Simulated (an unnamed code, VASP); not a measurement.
# Ti8Al24O: VASP beside the unnamed code

```
Ti Al O
1.0
     7.68950    0.00000    0.00000
     0.00000    7.68950    0.00000
     0.00000    0.00000    8.62372
Ti Al O
8 24 1
Cartesian
  0.0397 0.0058 -0.0030
  1.9265 1.9291 4.2760
  -0.1264 3.8506 0.0000
  1.9266 5.7720 4.2759
  3.8134 0.0058 -0.0029
  5.7713 1.9108 4.3257
  3.9791 3.8506 0.0001
  5.7713 5.7903 4.3256
  0.0061 0.0057 4.2977
  1.9265 1.9510 -0.1284
  -0.0336 1.8991 2.1858
  1.9266 0.0057 6.4005
  0.0021 1.9303 6.4551
  1.9265 0.0058 2.1312
  -0.0360 3.8505 4.3073
  1.9266 5.7502 -0.1288
  -0.0335 5.8017 2.1856
  1.9266 3.8506 6.3233
  0.0019 5.7708 6.4550
  1.9268 3.8503 2.4016
  3.8470 0.0058 4.2978
  5.7713 1.8737 -0.0075
  3.8867 1.8991 2.1859
  5.7713 0.0059 6.4551
  3.8509 1.9303 6.4551
  5.7714 0.0057 2.1769
  3.8891 3.8505 4.3073
  5.7712 5.8275 -0.0076
  3.8866 5.8018 2.1856
  5.7713 3.8505 6.4547
  3.8511 5.7708 6.4550
  5.7713 3.8504 2.1696
  1.9264 3.8505 0.5564
```

Alike in both runs: task single point; functional PBE; k mesh 3 × 3 × 3; occupations methfessel-paxton of order 1, width 0.1 eV; no spin polarisation.

|  | VASP | unnamed code |
| --- | --- | --- |
| version | VASP 6.6.1 | unnamed code |
| potentials or method | VASP PAW PBE potentials, release 64 (Ti_sv, Al, O) | plane-wave PAW DFT |
| plane-wave cutoff (eV) | 520 | 420 |
| valence electrons in the cell | 174 | 174 |

|  | VASP | unnamed code | unnamed code less VASP |
| --- | --- | --- | --- |
| rms of the force components (eV/Å) | 0.020 | 0.020 | +0.0001 |

Run times:

|  | VASP | unnamed code |
| --- | --- | --- |
| wall time | not given | 17 s |
| run on | 1 core | 8 threads |
| processor | AMD EPYC (Zen 3) | Arm Neoverse V2 |
| launch command | `mpirun -np 1 vasp_std > vasp.out` | `dft run input.yaml --threads 8 --pin off --max-ram 19783MiB --backend cpu --events-out ev --progress --plain --runs-dir out` |

Each run was timed once on a host shared with other jobs, which can slow it. A run may also have computed things that aren't shown. The unnamed code was a development build. These times show the scale of the cost.
